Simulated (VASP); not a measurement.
Write the native input for VASP 6.6.1 that does the following.

```yaml
Task: single point
Functional: PBEsol
Potentials_or_basis: VASP PAW PBE potentials, release 64 (V_sv, N)
Cutoff: 520 eV
k_mesh: 18 × 18 × 8
Occupations: gaussian, width 0.15 eV
Spin: no spin polarisation
Dipole_correction: no
Further_INCAR_settings: ALGO = Normal; EDIFF = 1e-06; NBANDS = 28
```

The structure of V2N3 lies in POSCAR:

```
V2N3
1.0
    2.7797869938      0.0000000000      0.0000000000
   -1.3898934969      2.3953293230      0.0000000000
    0.0000000000      0.0000000000      6.1963538749
V N
2 3
Direct
    0.6666666667      0.3333333333      0.3021155180
    0.3333333333      0.6666666667      0.6978844820
    0.0000000000      0.0000000000      0.5000000000
    0.0000000000      0.0000000000      0.1074399115
    0.0000000000      0.0000000000      0.8925600885
```

This cell differs from its parent crystal: strain -0.0050 x Voigt [0, 1, 0, 0, 0, 0].

These files were run (other wordings do the same):

INCAR

```
PREC = Accurate
ENCUT = 520
EDIFF = 1E-6
ISMEAR = 0
SIGMA = 0.15
LREAL = F
LASPH = T
NELM = 100
ALGO = Normal
ISIF = 2
LWAVE = F
LCHARG = F
GGA = PS
NBANDS = 28
```

KPOINTS

```
regular mesh
0
Gamma
  18 18 8
```

Potentials or basis: VASP PAW PBE potentials, release 64 (V_sv, N).

Launch:

```bash
$ cat potpaw_PBE.64/V_sv/POTCAR potpaw_PBE.64/N/POTCAR > POTCAR
$ mpirun -np 1 vasp_std > vasp.out
```

It gave:

- Pressure: 2.3 GPa
- Largest force: 0.052 eV/Å
- Band gap on the k mesh: zero (an odd number of electrons rules out a gap without spin polarisation)

Caveat: the cell differs from its parent crystal (strain -0.0050 x Voigt [0, 1, 0, 0, 0, 0]); the PAW data sets were made with another functional, which shifts forces and pressure a little; the run has no spin polarisation.

Run time: 5.1 min on 1 thread of Intel(R) Xeon(R) 6975P-C (Granite Rapids), on a shared host, peak memory 0.69 GiB.
